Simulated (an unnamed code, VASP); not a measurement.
## Two plane-wave programs on Fe

```
Fe
1.0
     4.30354    0.00000    0.00000
    -2.15177    3.72697    0.00000
     0.00000    0.00000    2.44182
Fe
3
Direct
  0.00000 0.00000 0.00000
  0.33333 0.66667 0.50000
  0.66667 0.33333 0.50000
```

Alike in both runs: task single point; functional BLYP; k mesh 10 × 10 × 15; occupations fermi-dirac, width 0.05 eV; collinear spin.

```csv
,VASP,unnamed code
version,VASP 6.6.1,unnamed code
potentials or method,"VASP PAW PBE potentials, release 64 (Fe)","plane waves (420 eV) with PAW, scalar-relativistic"
plane-wave cutoff (eV),520,420
valence electrons in the cell,24,48
```

```tsv
	VASP	unnamed code	unnamed code less VASP
pressure (GPa)	-4.6	-4.7	-0.13
traceless stress, the component that is largest in VASP (GPa)	-0.28	-0.20	+0.081
net moment per atom (μB)	2.59	2.59	+0.002
size of the moment on the site where the two differ most (μB)	2.63	2.66	+0.029
```

VASP's potentials were made for PBE, not for BLYP. Site moments also hang on the region over which each program counts them. VASP's potentials hold 24 valence electrons a cell and the unnamed code's 48, so a difference there can come from the potentials and not from the codes.

Run times:

- unnamed code: 23 s of wall time on 2 threads of an Arm Neoverse V1.

Each run was timed once on a host shared with other jobs, which can slow it. A run may also have computed things that aren't shown. The unnamed code was a development build. These times show the scale of the cost.
